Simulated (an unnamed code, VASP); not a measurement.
AgBr in VASP and in the unnamed code

```
Ag Br
1.0
     0.00000    2.88916    2.88916
     2.88916    0.00000    2.88916
     2.88916    2.88916    0.00000
Ag Br
1 1
Direct
  0.00000 0.00000 0.00000
  0.50000 0.50000 0.50000
```

Change from the starting cell: volume scaled by 1.02.

Alike in both runs: task single point; functional PBEsol; k mesh 8 × 8 × 8; occupations fermi-dirac, width 0.05 eV; no spin polarisation.

|  | VASP | unnamed code |
| --- | --- | --- |
| version | VASP 6.6.1 | unnamed code |
| potentials or method | VASP PAW PBE potentials, release 64 (Ag, Br), cutoff 500 eV | all-electron LAPW, scalar-relativistic |

```tsv
	VASP	unnamed code	unnamed code less VASP
gap on the k mesh at the Fermi level (eV)	0.51	0.51	+0.001
least direct gap on the mesh (eV)	2.39	2.39	+0.002
pressure (GPa)	-2.5	-2.5	+0.02
```

VASP's potentials were made for PBE, not for PBEsol. The unnamed code ran all-electron here, and VASP with PAW potentials.

Run times:

|  | VASP | unnamed code |
| --- | --- | --- |
| wall time | not given | 8.6 s |
| run on | 1 core | 1 thread |
| processor | AMD EPYC 7R13 (Zen 3) | Arm Neoverse V1 |
| launch command | `mpirun -np 1 vasp_std > vasp.out` | `dft run input.yaml --threads 1 --pin off --max-ram 3072MiB --backend cpu --events-out ev --progress --plain --runs-dir out` |

Each run was timed once on a host shared with other jobs, which can slow it. A run may also have computed things that aren't shown. The unnamed code was a development build. These times show the scale of the cost.
